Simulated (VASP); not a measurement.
Write the native input for VASP 6.6.1 that does the following.

```
Task                   : single point
Functional             : r2SCAN
Potentials or basis    : VASP PAW PBE potentials, release 64 (Cu_sv_GW, F)
Cutoff                 : 900 eV
k mesh                 : 9 × 9 × 4
Occupations            : fermi-dirac, width 0.02 eV
Spin                   : no spin polarisation
Dipole correction      : no
Further INCAR settings : ALGO = Normal; EDIFF = 1e-06; NBANDS = 34
```

The system is CuF.

```xyz
4
Lattice="2.8445 0.0000 0.0000 -1.4222 2.4634 0.0000 0.0000 0.0000 6.8529" Properties=species:S:1:pos:R:3 pbc="T T T"
Cu    0.0000    1.6423    0.3151
Cu    1.4222    0.8211    3.7416
F     0.0000    1.6423    2.2547
F     1.4222    0.8211    5.6812
```

The input as run:

POSCAR

```
CuF
1.0
    2.8444912025      0.0000000000      0.0000000000
   -1.4222456012      2.4634016422      0.0000000000
    0.0000000000      0.0000000000      6.8529427654
Cu F
2 2
Direct
    0.3333333333      0.6666666667      0.0459865600
    0.6666666667      0.3333333333      0.5459865600
    0.3333333333      0.6666666667      0.3290134400
    0.6666666667      0.3333333333      0.8290134400
```

INCAR.step1

```
PREC = Accurate
ENCUT = 900
ISMEAR = -1
SIGMA = 0.02
LREAL = F
LASPH = T
NELM = 120
NBANDS = 34
GGA = PE
ALGO = Normal
EDIFF = 1E-5
LWAVE = T
LCHARG = F
GGA_COMPAT = F
```

INCAR.step2

```
PREC = Accurate
ENCUT = 900
EDIFF = 1E-6
ISMEAR = -1
SIGMA = 0.02
LREAL = F
LASPH = T
NELM = 120
ALGO = Normal
ISIF = 2
LWAVE = F
LCHARG = T
METAGGA = R2SCAN
LMIXTAU = T
LELF = T
LVHAR = T
NBANDS = 34
ISTART = 1
GGA_COMPAT = F
```

KPOINTS

```
regular mesh
0
Gamma
  9 9 4
```

Potentials or basis: VASP PAW PBE potentials, release 64 (Cu_sv_GW, F).

Command:

```bash
$ cat potpaw_PBE.64/Cu_sv_GW/POTCAR potpaw_PBE.64/F/POTCAR > POTCAR
$ cp INCAR.step1 INCAR
$ mpirun -np 1 vasp_std > vasp.out
$ cp INCAR.step2 INCAR
$ mpirun -np 1 vasp_std > vasp.out
```

It gave:

```
Pressure               : -6.0 GPa
Largest force          : 0.036 eV/Å
Band gap on the k mesh : 0.32 eV (least direct gap 0.69 eV)
```

Caveat: the stress differs along the axes, from -10 to -4 GPa; the structure was generated, so it needn't be the stable form of CuF; semilocal functionals underestimate gaps, and a narrow one can read as zero; the PAW data sets were made with another functional, which shifts forces and pressure a little.

Wall time 11 min on 1 thread of Intel(R) Xeon(R) Platinum 8259CL CPU @ 2.50GHz (Skylake/Cascade Lake), with other jobs on the host, peak memory 0.32 GiB.
